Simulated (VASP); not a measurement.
# Au (I4_1/amd) in VASP: relaxation of cell and atoms with PBEsol

Aim: the relaxation of cell and atoms of Au with PBEsol.

All numbers are computed with VASP 6.6.1; they aren't measurements. Logs are shortened: lines on timing, memory, paths and dates and some standing lists are left out, and cuts for length are marked.

### 1 The cell of the first run

It takes space group I4_1/amd (No. 141, tetragonal). The conventional cell has a = 5.250 Å, b = 5.250 Å, c = 2.704 Å, α = 90.00°, β = 90.00°, γ = 90.00°. Within 3.6 Å of Au (site symmetry -4m2) lie 10 Au at 2.70 to 3.32 Å.

### 2 Relaxation of cell and atoms, PBEsol

File INCAR:

```
SYSTEM = Au
PREC = Accurate ; ENCUT = 600
EDIFF = 1E-7 ; ISMEAR = 0
SIGMA = 0.1 ; LREAL = .FALSE.
LASPH = .TRUE. ; NELM = 100
ALGO = Normal ; ISIF = 3
LWAVE = .FALSE. ; LCHARG = .FALSE.
GGA = PS ; IBRION = 2
NSW = 80 ; EDIFFG = -0.01
```

File KPOINTS:

```
regular mesh
0
G
  18 18 18
  0 0 0
```

File POSCAR:

```
Au
1.0
   -2.6249114146      2.6249114146      1.3520389820
    2.6249114146     -2.6249114146      1.3520389820
    2.6249114146      2.6249114146     -1.3520389820
Au
2
Direct
    0.7500000000      0.2500000000      0.5000000000
    0.0000000000      0.0000000000      0.0000000000
```

Potentials or basis: VASP PAW PBE potentials, release 64 (Au).

Started as:

```
$ cat potpaw_PBE.64/Au/POTCAR > POTCAR
$ mpirun -np 1 vasp_std > vasp.out
```

OUTCAR:

```text
SYSTEM = Au
   PREC = Accurate
   ENCUT = 600
   EDIFF = 1E-7
   ISMEAR = 0
   LREAL = .FALSE.
   LASPH = .TRUE.
   NELM = 100
   ISIF = 3
   GGA = PS
   IBRION = 2
   NSW = 80
   EDIFFG = -0.01

 ion  position               nearest neighbor table
   1  0.750  0.250  0.500-   2 2.71   2 2.71   2 2.71   2 2.71   2 3.32   2 3.32   2 3.32   2 3.32

   2  0.000  0.000  0.000-   1 2.71   1 2.71   1 2.71   1 2.71   1 3.32   1 3.32   1 3.32   1 3.32

  LATTYP: Found a body centered tetragonal cell.
 ALAT       =     5.2498228292
 C/A-ratio  =     0.5150798516

  Lattice vectors:

 A1 = (  -2.6249114146,   2.6249114146,   1.3520389820)
 A2 = (   2.6249114146,  -2.6249114146,   1.3520389820)
 A3 = (   2.6249114146,   2.6249114146,  -1.3520389820)

Analysis of symmetry for initial positions (statically):
=====================================================================
 Subroutine PRICEL returns:
 Original cell was already a primitive cell.

 Routine SETGRP: Setting up the symmetry group for a
 body centered tetragonal supercell.

 Subroutine GETGRP returns: Found 16 space group operations
 (whereof  8 operations were pure point group operations)
 out of a pool of 16 trial point group operations.

The static configuration has the point symmetry D_2d.
 The point group associated with its full space group is D_4h.

Analysis of symmetry for dynamics (positions and initial velocities):
=====================================================================
 Subroutine PRICEL returns:
 Original cell was already a primitive cell.

 Routine SETGRP: Setting up the symmetry group for a
 body centered tetragonal supercell.

 Subroutine GETGRP returns: Found 16 space group operations
 (whereof  8 operations were pure point group operations)
 out of a pool of 16 trial point group operations.

The dynamic configuration has the point symmetry D_2d.
 The point group associated with its full space group is D_4h.

 Subroutine INISYM returns: Found 16 space group operations
 (whereof  8 operations are pure point group operations),
 and found     1 'primitive' translations

----------------------------------------------------------------------------------------

                                     Primitive cell

  volume of cell :      37.2631

  direct lattice vectors                    reciprocal lattice vectors
    -2.624911415  2.624911415  1.352038982     0.000000000  0.190482619  0.369811822
     2.624911415 -2.624911415  1.352038982     0.190482619  0.000000000  0.369811822
     2.624911415  2.624911415 -1.352038982     0.190482619  0.190482619  0.000000000

  length of vectors
     3.950737814  3.950737814  3.950737814     0.415986072  0.415986072  0.269383103

  position of ions in fractional coordinates (direct lattice)
     0.750000000  0.250000000  0.500000000
     0.000000000  0.000000000  0.000000000

  ion indices of the primitive-cell ions
   primitive index   ion index
                 1           1
                 2           2

----------------------------------------------------------------------------------------

 KPOINTS: regular mesh

Automatic generation of k-mesh.
 Grid dimensions read from file:
 generate k-points for:   18   18   18

 Generating k-lattice:

  Cartesian coordinates                     Fractional coordinates (reciprocal lattice)
     0.000000000  0.010582368  0.020545101     0.055555556  0.000000000  0.000000000
     0.010582368  0.000000000  0.020545101     0.000000000  0.055555556  0.000000000
     0.010582368  0.010582368  0.000000000     0.000000000  0.000000000  0.055555556

  Length of vectors
     0.023110337  0.023110337  0.014965728

  Shift w.r.t. Gamma in fractional coordinates (k-lattice)
     0.000000000  0.000000000  0.000000000

 Subroutine IBZKPT returns following result:
 ===========================================

 Found    480 irreducible k-points:

 Following reciprocal coordinates:
            Coordinates               Weight
  0.000000  0.000000  0.000000      1.000000
  0.055556  0.000000 -0.000000      8.000000
  0.111111  0.000000 -0.000000      8.000000
  0.166667  0.000000 -0.000000      8.000000
  0.222222  0.000000 -0.000000      8.000000
  0.277778  0.000000 -0.000000      8.000000
[... 16 lines left out ...]
 -0.277778  0.055556  0.000000     16.000000
 -0.222222  0.055556  0.000000     16.000000
 [... further k-points ...]
   k-points           NKPTS =    480   k-points in BZ     NKDIM =    480   number of bands    NBANDS=     15
   number of dos      NEDOS =    301   number of ions     NIONS =      2
   total plane-waves  NPLWV =  32768
   dimension x,y,z NGX =    32 NGY =   32 NGZ =   32
   dimension x,y,z NGXF=    64 NGYF=   64 NGZF=   64
   ions per type =               2
   NGX,Y,Z   is equivalent  to a cutoff of  13.47, 13.47, 13.47 a.u.
   NGXF,Y,Z  is equivalent  to a cutoff of  26.93, 26.93, 26.93 a.u.
 SYSTEM =  Au
   PREC   = accura    normal or accurate (medium, high low for compatibility)
   ISTART =      0    job   : 0-new  1-cont  2-samecut
   ICHARG =      2    charge: 1-file 2-atom 10-const
   ISPIN  =      1    spin polarized calculation?
   LNONCOLLINEAR =      F non collinear calculations
   LSORBIT =      F    spin-orbit coupling
   LASPH  =      T    aspherical Exc in radial PAW
   ENCUT  =  600.0 eV  44.10 Ry    6.64 a.u.   7.89  7.89  7.89*2*pi/ulx,y,z
   NELM   =    100;   NELMIN=  2; NELMDL= -5     # of ELM steps
   EDIFF  = 0.1E-06   stopping-criterion for ELM
   LREAL  =      F    real-space projection
   EDIFFG = -.1E-01   stopping-criterion for IOM
   NSW    =     80    number of steps for IOM
   IBRION =      2    ionic relax: 0-MD 1-quasi-New 2-CG
   NFREE  =      1    steps in history (QN), initial steepest desc. (CG)
   ISIF   =      3    stress and relaxation
   ISYM   =      2    0-nonsym 1-usesym 2-fastsym
   POTIM  = 0.5000    time-step for ionic-motion
   TEBEG  =    0.0;   TEEND  =   0.0 temperature during run
   PSTRESS=    0.0 pullay stress
   NELECT =      22.0000    total number of electrons
   NUPDOWN=      -1.0000    fix difference up-down
   EMIN   =  10.00;   EMAX   =-10.00  energy-range for DOS
   EFERMI =   0.00;   METHOD = LEGACY
   ISMEAR =     0;   SIGMA  =   0.10  broadening in eV -4-tet -1-fermi 0-gaus
   EFERMI_NEDOS =   21; number of points for ismear=-14 and -15
   IALGO  =     38    algorithm
   IMIX   =      4    mixing-type and parameters
     AMIX     =   0.40;   BMIX     =  1.00
     AMIX_MAG =   1.60;   BMIX_MAG =  1.00
  volume/ion in A,a.u.               =      18.63       125.73
  Fermi-wavevector in a.u.,A,eV,Ry     =   1.373376  2.595305 25.662799  1.886163
  Thomas-Fermi vector in A             =   2.498899
   LORBIT       =      0    0 simple, 1 ext, 2 COOP (PROOUT), +10 PAW based schemes
   GGA     = PS    functional components
   LHFCALC =     F    Hartree Fock is set to
   AEXX    =    0.0000 exact exchange contribution
   IVDW    =     0    specifies the selected vdW correction
   LEPSILON=     F    determine dielectric tensor
   LRPA    =     F    only Hartree local field effects (RPA)
 conjugate gradient relaxation of ions
 non-spin polarized calculation
 Gauss-broadening in eV      SIGMA  =   0.10
  energy-cutoff  :      600.00
  volume of cell :       37.26
 maximum number of plane-waves:      1267
   NGX = 15   NGY = 15   NGZ = 15

--------------------------------------- Ionic step        1  -------------------------------------------

 number of electron      21.9999998 magnetization

 Free energy of the ion-electron system (eV)
  ---------------------------------------------------
  ext. energy  EPLUGINS =         0.00000000
  ---------------------------------------------------
  free energy    TOTEN  =        -7.45109673 eV

  energy without entropy =       -7.44779955  energy(sigma->0) =       -7.44944814

------------------------ aborting loop because EDIFF is reached ----------------------------------------

  FORCE on cell =-STRESS in cart. coord.  units (eV):
  Direction    XX          YY          ZZ          XY          YZ          ZX
  --------------------------------------------------------------------------------------
  -------------------------------------------------------------------------------------
  Total       -0.0860290     -0.0860290     -0.0240142      0.0000000      0.0000000      0.0000000
  in kB       -3.6989389     -3.6989389     -1.0325223      0.0000000      0.0000000      0.0000000
  external PRESSURE =      -2.8101334 kB  Pullay stress =       0.0000000 kB
[... 165 lines left out ...]
  energy  without entropy=       -7.4479401988  energy(sigma->0) =       -7.44957640

--------------------------------------- Ionic step        6  -------------------------------------------

 number of electron      21.9999998 magnetization

 Free energy of the ion-electron system (eV)
  ---------------------------------------------------
  ext. energy  EPLUGINS =         0.00000000
  ---------------------------------------------------
  free energy    TOTEN  =        -7.45121810 eV

  energy without entropy =       -7.44795023  energy(sigma->0) =       -7.44958417

 E-fermi :   7.7213     XC(G=0): -12.2983

 val. band max:        7.7169236292   @ k =   0.3333   0.1111   0.0556
 cond. band min:       7.7493984341   @ k =  -0.1667  -0.2778   0.1667
 fundamental gap:      0.0324748049
 Fermi energy:         7.7212982845

 k-point     1 :       0.0000    0.0000    0.0000
  band No.  band energies     occupation
      1      -1.1562      2.00000
      2       1.5493      2.00000
      3       1.7846      2.00000
      4       1.8008      2.00000
      5       2.2981      2.00000
      6       5.1968      2.00000
      7       5.1968      2.00000
      8       5.2372      2.00000
      9       5.2372      2.00000
     10       6.1011      2.00000
     11       6.9870      2.00000
     12      11.5379      0.00000
     13      11.5379      0.00000
     14      15.0488      0.00000
     15      20.0545      0.00000
[... 397 lines left out ...]
 k-point    24 :      -0.2222    0.0556    0.0000
  band No.  band energies     occupation
      1      -0.1007      2.00000
      2       1.9792      2.00000
      3       2.0177      2.00000
      4       2.6317      2.00000
      5       2.8388      2.00000
      6       4.1190      2.00000
      7       4.4125      2.00000
      8       4.7353      2.00000
      9       5.0062      2.00000
     10       5.8722      2.00000
     11       6.5787      2.00000
     12      11.1159      0.00000
     13      12.7748      0.00000
     14      17.6605      0.00000
     15      20.7494      0.00000

 [... further k-points ...]
[... 5 lines left out ...]
  --------------------------------------------------------------------------------------
  -------------------------------------------------------------------------------------
  Total        0.0018451      0.0018451     -0.0145865      0.0000000     -0.0000000      0.0000000
  in kB        0.0794955      0.0794955     -0.6284443      0.0000000     -0.0000000      0.0000000
  external PRESSURE =      -0.1564844 kB  Pullay stress =       0.0000000 kB
[... 17 lines left out ...]
  FREE ENERGIE OF THE ION-ELECTRON SYSTEM (eV)
  ---------------------------------------------------
  free  energy   TOTEN  =        -7.4512181049 eV

  energy  without entropy=       -7.4479502326  energy(sigma->0) =       -7.44958417

 reached required accuracy - stopping structural energy minimisation
```

Run time: 6.7 min. Hardware: 1 thread of Intel Xeon 6975P-C (Granite Rapids), shared host; peak memory 0.41 GiB.

Results:

* Free energy: -7.4512 eV
* Relaxed volume: 18.59 Å³/atom
* Relaxed cell: a = 3.947 Å, b = 3.947 Å, c = 3.947 Å, α = 96.74°, β = 96.74°, γ = 139.92°
* Space group after relaxing (to 0.05 Å): I4_1/amd (No. 141)
* Energy gained by relaxing: 0.1 meV/atom
* Ionic steps: 6
* Pressure after relaxing: 0.0 GPa
* Band gap on the k mesh: zero (band 11 reaches 10.33 eV, above the bottom of band 12 at 5.81 eV)

Step by step:
| step | energy change (eV) | largest force (eV/Å) | pressure (GPa) | volume (Å³) |
| --- | --- | --- | --- | --- |
| 1 | 0.0000 | 0.0000 | -0.28 | 37.26 |
| 2 | 0.0000 | 0.0000 | 0.39 | 37.09 |
| 3 | -0.0001 | 0.0000 | 0.07 | 37.17 |
| 4 | -0.0001 | 0.0000 | 0.03 | 37.18 |
| 5 | -0.0001 | 0.0000 | 0.04 | 37.18 |
| 6 | -0.0001 | 0.0000 | -0.02 | 37.19 |

Final structure:
```yaml
crystal:
  lattice:
    - [-2.62179, 2.62179, 1.35250]
    - [2.62179, -2.62179, 1.35250]
    - [2.62179, 2.62179, -1.35250]
  atoms:
    - { symbol: Au, position: [0.75000, 0.25000, 0.50000] }
    - { symbol: Au, position: [0.00000, 0.00000, 0.00000] }
```

Caveat: the PAW data sets were made with another functional, which shifts forces and pressure a little; spin-orbit coupling is left out, which moves the levels of the heavy elements.
